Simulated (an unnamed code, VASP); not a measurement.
**ZrO2, level by level in two programs**

```
Zr O
1.0
     0.00000    2.54507    2.54507
     2.54507    0.00000    2.54507
     2.54507    2.54507    0.00000
Zr O
1 2
Direct
  0.00000 0.00000 0.00000
  0.75000 0.75000 0.75000
  0.25000 0.25000 0.25000
```

Single points on this cell with VASP 6.6.1 and the unnamed code. Each row is one pair of runs. Alike in all rows: spin: off; k mesh: 9 × 9 × 9; VASP's potentials, cutoff: VASP PAW PBE potentials, release 64 (Zr_sv, O), 600 eV; the unnamed code's potentials, cutoff: unnamed-code PAW, 420 eV.

```csv
level,smearing,"gap on the k mesh at the Fermi level (eV), VASP","gap on the k mesh at the Fermi level (eV), the unnamed code","least direct gap on the mesh (eV), VASP","least direct gap on the mesh (eV), the unnamed code","pressure (GPa), VASP","pressure (GPa), the unnamed code"
PBE,"gaussian, width 0.013 eV",3.40,3.41,3.88,3.89,3.8,3.7
PBE,"gaussian, width 0.014 eV",?,3.41,?,3.89,?,3.7
PBE,"gaussian, width 0.015 eV",3.40,3.41,3.88,3.89,3.8,3.7
PBE,"gaussian, width 0.016 eV",3.40,3.41,3.88,3.89,3.8,3.7
PBE,"gaussian, width 0.017 eV",3.40,3.41,3.88,3.89,3.8,3.7
PBE,"gaussian, width 0.018 eV",3.40,3.41,3.88,3.89,3.8,3.7
PBE,"gaussian, width 0.019 eV",3.40,3.41,3.88,3.89,3.8,3.7
PBE,"gaussian, width 0.02 eV",3.40,3.41,3.88,3.89,3.8,3.7
```

Question: Fill in what VASP gave in row 2.

Answer: gap on the k mesh at the Fermi level (eV): 3.40; least direct gap on the mesh (eV): 3.88; pressure (GPa): 3.8.

Noted on the unnamed code's runs: odd divisions of the mesh miss points on the zone boundary, where band edges often lie, so the gap on the mesh can be too wide.

Wall times: PBE single point in the unnamed code (8 runs), 0.38 to 0.53 s each on 2 threads of AMD EPYC 9R45 (Zen 5). Each time covers all that its run computed. The hosts were shared, and the unnamed code was a development build.
